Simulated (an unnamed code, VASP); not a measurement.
**Two plane-wave programs on TaN**

Contents of POSCAR:

```
TaN
1.0
    2.9217699809      0.0000000000      0.0000000000
   -1.4608849905      2.5303270275      0.0000000000
    0.0000000000      0.0000000000      5.9165150000
Ta N
2 2
Direct
    0.0000000000      0.0000000000      0.5000000000
    0.0000000000      0.0000000000      0.0000000000
    0.3333333333      0.6666666667      0.2500000000
    0.6666666667      0.3333333333      0.7500000000
```

File INCAR.step1:

```
PREC = Accurate ; ENCUT = 520
EDIFF = 1E-5 ; ISMEAR = -1
SIGMA = 0.05 ; LREAL = False
LASPH = True ; NELM = 100
ALGO = Normal ; ISIF = 2
LWAVE = True ; LCHARG = False
NBANDS = 24 ; GGA = PE
```

The input INCAR.step2:

```
PREC = Accurate ; ENCUT = 520
EDIFF = 1E-7 ; ISMEAR = -1
SIGMA = 0.05 ; LREAL = False
LASPH = True ; NELM = 100
ALGO = Normal ; ISIF = 2
LWAVE = False ; LCHARG = False
GGA = PE ; LHFCALC = True
HFSCREEN = 0.2079 ; PRECFOCK = Normal
NBANDS = 24 ; ISTART = 1
```

File KPOINTS:

```
regular mesh
0
Gamma
  6 6 3
```

input.yaml

```yaml
crystal:
  lattice:
    - [2.9217699809, 0.0, 0.0]
    - [-1.4608849905, 2.5303270275, 0.0]
    - [0.0, 0.0, 5.916515]
  atoms:
    - { symbol: Ta, position: [0.0, 0.0, 0.5] }
    - { symbol: Ta, position: [0.0, 0.0, 0.0] }
    - { symbol: "N", position: [0.3333333333, 0.6666666667, 0.25] }
    - { symbol: "N", position: [0.6666666667, 0.3333333333, 0.75] }
hamiltonian:
  xc: hse06
  pseudopotentials: { kind: paw }
kpoints:
  mp_grid: { grid: [6, 6, 3] }
scf:
  occupations: { method: fermi_dirac, width: 0.05 }
  n_extra_bands: 10
output:
  forces: true
  stress: true
  eigenvalues: true
  dos: { projected: true, de: 0.05 }
```

Alike in both runs: functional HSE06; k mesh 6 × 6 × 3; occupations fermi-dirac, width 0.05 eV; no spin polarisation.

```csv
,VASP,unnamed code
version,VASP 6.6.1,unnamed code
potentials or method,"VASP PAW PBE potentials, release 64 (Ta_pv, N)",unnamed-code PAW
plane-wave cutoff (eV),520,420
valence electrons in the cell,32,36
task,single point,projected density of states
```

|  | VASP | unnamed code | unnamed code less VASP |
| --- | --- | --- | --- |
| gap on the k mesh at the Fermi level (eV) | none | none | - |
| pressure (GPa) | -10.4 | -9.9 | +0.53 |
| traceless stress, the component that is largest in VASP (GPa) | -2.33 | -2.25 | +0.086 |

A gap of «none» marks a metal or a gap that the smearing closes. VASP's potentials hold 32 valence electrons a cell and the unnamed code's 36, so a difference there can come from the potentials and not from the codes.

The k mesh is coarse, so the values compare programs but aren't converged. Neither program's run includes spin-orbit coupling.

Cost of the runs:

|  | VASP | unnamed code |
| --- | --- | --- |
| wall time | not given | 12 s |
| run on | 1 core | 2 threads |
| processor | virtual AMD Turin | Arm Neoverse V2 |
| launch command | `mpirun -np 1 vasp_std > vasp.out` | `dft run input.yaml --threads 2 --pin off --max-ram 5632MiB --backend cpu --events-out ev --progress --plain --runs-dir out` |

Each time is that of a single run on a host shared with other jobs, which can slow it. A run may also have computed things that aren't shown. The unnamed code was a development build. These times show the scale of the cost.
